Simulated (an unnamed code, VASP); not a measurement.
## AlN: VASP beside the unnamed code

POSCAR

```
AlN
1.0
    3.1110021516      0.0000000000      0.0000000000
   -1.5555010758      2.6942068945      0.0000000000
    0.0000000000      0.0000000000      4.9780000000
Al N
2 2
Direct
    0.3406515829      0.6720239972      0.0028995092
    0.6739849162      0.3386906638      0.5028995092
    0.3333333333      0.6666666667      0.3850000000
    0.6666666667      0.3333333333      0.8850000000
```

Contents of INCAR.step1:

```
PREC = Accurate ; ENCUT = 520
ISMEAR = 0 ; SIGMA = 0.05
LREAL = F ; LASPH = T
NELM = 100 ; NBANDS = 16
GGA = PE ; ALGO = Normal
EDIFF = 1E-4 ; LWAVE = T
LCHARG = F
```

File INCAR.step2:

```
PREC = Accurate ; ENCUT = 520
EDIFF = 1E-6 ; ISMEAR = 0
SIGMA = 0.05 ; LREAL = F
LASPH = T ; NELM = 100
ALGO = Normal ; ISIF = 2
LWAVE = F ; LCHARG = F
METAGGA = R2SCAN ; LMIXTAU = T
NBANDS = 16 ; ISTART = 1
```

The input KPOINTS:

```
Automatic mesh
0
Gamma
  12 12 6
```

Input for the unnamed code:

```yaml
crystal:
  lattice:
    - [3.1110021516, 0.0, 0.0]
    - [-1.5555010758, 2.6942068945, 0.0]
    - [0.0, 0.0, 4.978]
  atoms:
    - { symbol: Al, position: [0.3406515829, 0.6720239972, 0.0028995092] }
    - { symbol: Al, position: [0.6739849162, 0.3386906638, 0.5028995092] }
    - { symbol: "N", position: [0.3333333333, 0.6666666667, 0.385] }
    - { symbol: "N", position: [0.6666666667, 0.3333333333, 0.885] }
basis:
  ecutwfc: 500
kpoints:
  mp_grid: { grid: [12, 12, 6] }
hamiltonian:
  xc: r2scan
scf:
  occupations: { method: gaussian, width: 0.05 }
output:
  forces: true
  stress: true
  eigenvalues: true
```

Change from the starting cell: all Al atoms moved +0.025 Å, as atom 1 along Cartesian [1 1 1].

Alike in both runs: task single point; functional r2SCAN; k mesh 12 × 12 × 6; occupations gaussian, width 0.05 eV; no spin polarisation.

```csv
,VASP,unnamed code
version,VASP 6.6.1,unnamed code
potentials or method,"VASP PAW PBE potentials, release 64 (Al, N)","scalar-relativistic, plane waves, PAW"
plane-wave cutoff (eV),520,500
valence electrons in the cell,16,16
```

|  | VASP | unnamed code | unnamed code less VASP |
| --- | --- | --- | --- |
| gap on the k mesh at the Fermi level (eV) | 4.88 | 4.84 | -0.040 |
| least direct gap on the mesh (eV) | 4.88 | 4.84 | -0.040 |
| pressure (GPa) | -0.9 | -0.5 | +0.40 |
| traceless stress, the component that is largest in VASP (GPa) | -0.57 | -0.56 | +0.011 |
| rms of the force components (eV/Å) | 0.185 | 0.183 | -0.0019 |

VASP's potentials were made for PBE, not for r2SCAN. Atom by atom the forces differ by 0.002 eV/Å (rms over components).

Cost of the runs:

- unnamed code: 39 s of wall time on 1 thread of an Intel Xeon at 2.7 GHz, started by `dft run input.yaml --threads 1 --pin off --max-ram 2560MiB --backend cpu --events-out ev --progress --plain --runs-dir out`.

Each run was timed once on a shared host, so it is rough. A time includes anything else that the run computed. The unnamed code was a development build. These times show the scale of the cost.
